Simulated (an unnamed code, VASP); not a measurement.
# One calculation of VO2, two programs

INCAR

```
SYSTEM = VO2
PREC = Accurate ; ENCUT = 600
EDIFF = 1E-6 ; ISMEAR = -1
SIGMA = 0.03 ; LREAL = .False.
LASPH = .True. ; NELM = 200
ALGO = Normal ; ISIF = 2
LWAVE = .False. ; LCHARG = .False.
ISPIN = 2 ; MAGMOM = 2 2 2 2 0 0 0 0 0 0 0 0
LORBIT = 11 ; LMAXMIX = 4
GGA = PE ; NBANDS = 66
GGA_COMPAT = .False.
```

Contents of KPOINTS:

```
regular mesh
0
Gamma
  3 3 3
  0 0 0
```

Contents of POSCAR:

```
VO2
1.0
   -4.5983000000      0.0000000000      0.0000000000
    0.0000000000     -4.5983000000     -2.8514000000
    0.0000000000     -4.5983000000      2.8514000000
V O
4 8
Direct
    0.0000000000      0.0000000000      0.0000000000
    0.0000000000      0.5000000000      0.5000000000
    0.5000000000      0.0000000000      0.5000000000
    0.5000000000      0.5000000000      0.0000000000
    0.3001000000      0.6500500000      0.6500500000
    0.3001000000      0.1500500000      0.1500500000
    0.1999000000      0.6500500000      0.1500500000
    0.1999000000      0.1500500000      0.6500500000
    0.6999000000      0.8499500000      0.8499500000
    0.6999000000      0.3499500000      0.3499500000
    0.8001000000      0.8499500000      0.3499500000
    0.8001000000      0.3499500000      0.8499500000
```

Input for the unnamed code:

```yaml
crystal:
  lattice:
    - [-4.5983, 0.0, 0.0]
    - [0.0, -4.5983, -2.8514]
    - [0.0, -4.5983, 2.8514]
  atoms:
    - { symbol: V, position: [0.0, 0.0, 0.0], spin: 2.0 }
    - { symbol: V, position: [0.0, 0.5, 0.5], spin: 2.0 }
    - { symbol: V, position: [0.5, 0.0, 0.5], spin: 2.0 }
    - { symbol: V, position: [0.5, 0.5, 0.0], spin: 2.0 }
    - { symbol: O, position: [0.3001, 0.65005, 0.65005] }
    - { symbol: O, position: [0.3001, 0.15005, 0.15005] }
    - { symbol: O, position: [0.1999, 0.65005, 0.15005] }
    - { symbol: O, position: [0.1999, 0.15005, 0.65005] }
    - { symbol: O, position: [0.6999, 0.84995, 0.84995] }
    - { symbol: O, position: [0.6999, 0.34995, 0.34995] }
    - { symbol: O, position: [0.8001, 0.84995, 0.34995] }
    - { symbol: O, position: [0.8001, 0.34995, 0.84995] }
magnetization:
  spin_polarized: true
hamiltonian:
  xc: pbe
  pseudopotentials: { kind: paw }
basis:
  ecutwfc: 420
kpoints:
  mp_grid: { grid: [3, 3, 3] }
scf:
  occupations: { method: fermi_dirac, width: 0.03 }
output:
  forces: true
  stress: true
  write_density: true
  write_potential: true
  elf: true
  volumetric_format: npy
```

Alike in both runs: task single point; functional PBE; k mesh 3 × 3 × 3; occupations fermi-dirac, width 0.03 eV; collinear spin.

|  | VASP | unnamed code |
| --- | --- | --- |
| version | VASP 6.6.1 | unnamed code |
| potentials or method | VASP PAW PBE potentials, release 64 (V_sv, O) | PAW, plane waves, scalar-relativistic |
| plane-wave cutoff (eV) | 600 | 420 |
| valence electrons in the cell | 100 | 100 |

VASP gave:

- pressure (GPa): -2.0
- traceless stress, the component that is largest in VASP (GPa): -0.29
- rms of the force components (eV/Å): 0.017
- net moment per atom (μB): 0.33
- size of the moment on the site where the two differ most (μB): 1.05

**Question.** Estimate the unnamed code's values.

**Answer.** Pressure (GPa): -2.6; traceless stress, the component that is largest in VASP (GPa): -0.54; rms of the force components (eV/Å): 0.004; net moment per atom (μB): 0.33; size of the moment on the site where the two differ most (μB): 0.84.

Site moments also hang on the region over which each program counts them. Atom by atom the forces differ by 0.014 eV/Å (rms over components).

The k mesh is coarse, so the values compare programs but aren't converged.

Time and hardware:

|  | unnamed code | VASP |
| --- | --- | --- |
| wall time | 3.6 s | not given |
| run on | 4 threads | 1 core |
| processor | AMD EPYC 7R43 (Zen 3) | Intel Xeon Platinum 8488C (Sapphire Rapids) |
| launch command | `dft run input.yaml --threads 4 --pin off --max-ram 9216MiB --backend cpu --events-out ev --progress --plain --runs-dir out` | `mpirun -np 1 vasp_std > vasp.out` |

Each run was timed once on a host shared with other jobs, which can slow it. A time includes anything else that the run computed. The unnamed code was a development build. These times show the scale of the cost.
